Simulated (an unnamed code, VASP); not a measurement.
**One calculation of W, two programs**

The input INCAR:

```
ALGO = Normal
EDIFF = 1E-6
ENCUT = 520
ISIF = 2
ISMEAR = 0
LASPH = True
LCHARG = False
LREAL = False
LWAVE = False
NBANDS = 13
NELM = 100
PREC = Accurate
SIGMA = 0.15
```

The input KPOINTS:

```
k-points
0
Gamma
  20 20 20
```

POSCAR

```
W
1.0
    0.0000000000      1.9864787842      2.0609717386
    1.9864787842      0.0000000000      2.0609717386
    1.9864787842      1.9864787842      0.0000000000
W
1
Direct
    0.0000000000      0.0000000000      0.0000000000
```

Input for the unnamed code:

```yaml
crystal:
  lattice:
    - [0.0, 1.9864787842, 2.0609717386]
    - [1.9864787842, 0.0, 2.0609717386]
    - [1.9864787842, 1.9864787842, 0.0]
  atoms:
    - { symbol: W, position: [0.0, 0.0, 0.0] }
basis:
  ecutwfc: 420
kpoints:
  mp_grid: { grid: [20, 20, 20] }
hamiltonian:
  xc: lda
  pseudopotentials: { kind: paw, paw: { folder: soft_1 } }
scf:
  occupations: { method: gaussian, width: 0.15 }
output:
  forces: true
  stress: true
  eigenvalues: true
```

Change from the starting cell: engineering shear strain xz +0.0000, normal strain along z +0.0375.

Alike in both runs: task single point; functional LDA; k mesh 20 × 20 × 20; occupations gaussian, width 0.15 eV; no spin polarisation.

|  | VASP | unnamed code |
| --- | --- | --- |
| version | VASP 6.6.1 | unnamed code |
| potentials or method | VASP PAW LDA potentials, release 64 (W_sv) | scalar-relativistic, plane waves, PAW |
| plane-wave cutoff (eV) | 520 | 420 |
| valence electrons in the cell | 14 | 14 |

The unnamed code gave:

```
gap on the k mesh at the Fermi level (eV)                     : none
pressure (GPa)                                                : -10.7
traceless stress, the component that is largest in VASP (GPa) : 6.11
```

What did VASP give for the same quantities?

gap on the k mesh at the Fermi level (eV): none; pressure (GPa): -9.2; traceless stress, the component that is largest in VASP (GPa): 6.10.

The unnamed code warns that its potentials were made for another functional, while VASP's fit it. LDA's correlation is that of Perdew and Zunger in VASP and of Perdew and Wang (1992) in the unnamed code. A gap of «none» marks a metal or a gap that the smearing closes.

Neither program's run includes spin-orbit coupling.

Cost of the runs:

- unnamed code: 2.2 s of wall time on 1 thread of an AMD EPYC 9R45 (Zen 5), started by `dft run input.yaml --threads 1 --pin off --max-ram 2048MiB --backend cpu --events-out ev --progress --plain --runs-dir out`.

Each time is that of a single run on a host shared with other jobs, which can slow it. A time includes anything else that the run computed. The unnamed code was a development build. These times show the scale of the cost.
